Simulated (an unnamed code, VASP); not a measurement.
# NbH: VASP beside the unnamed code

```
Nb H
1.0
     4.14364    0.00000    0.00000
    -2.07182    3.58850    0.00000
     0.00000    0.00000    5.17672
Nb H
3 3
Cartesian
  0.5430 0.9851 3.4511
  -1.4902 2.6257 3.4511
  0.9472 3.5662 3.4511
  0.6698 1.7943 4.7193
  -0.8528 2.1113 4.7193
  0.1831 3.2714 4.7193
```

Alike in both runs: task relaxation of cell and atoms; functional PBE; k mesh 6 × 6 × 4; occupations gaussian, width 0.1 eV; no spin polarisation.

```csv
,VASP,unnamed code
version,VASP 6.6.1,unnamed code
potentials or method,"VASP PAW PBE potentials, release 64 (Nb_sv, H), cutoff 600 eV","scalar-relativistic, plane waves, PAW"
valence electrons in the cell,42,42
```

|  | VASP | unnamed code | unnamed code less VASP |
| --- | --- | --- | --- |
| gap on the k mesh at the Fermi level, each at its own relaxed structure (eV) | none | none | - |
| relaxed volume (Å³/atom) | 10.63 | 10.65 | +0.027 |
| relaxed length of the cell vector where the two differ most (Å) | 5.091 | 5.098 | +0.0072 |

A gap of «none» marks a metal or a gap that the smearing closes.

Noted on VASP's run: the volume moved by over 15 %.

Run times:

- unnamed code: 112 s of wall time on 1 thread of an Arm Neoverse V2, started by `dft run input.yaml --threads 1 --pin off --max-ram 2560MiB --backend cpu --events-out ev --progress --plain --runs-dir out`.

Each run was timed once on a host shared with other jobs, which can slow it. The unnamed code's time covers its whole relaxation, of 21 steps. The unnamed code was a development build.
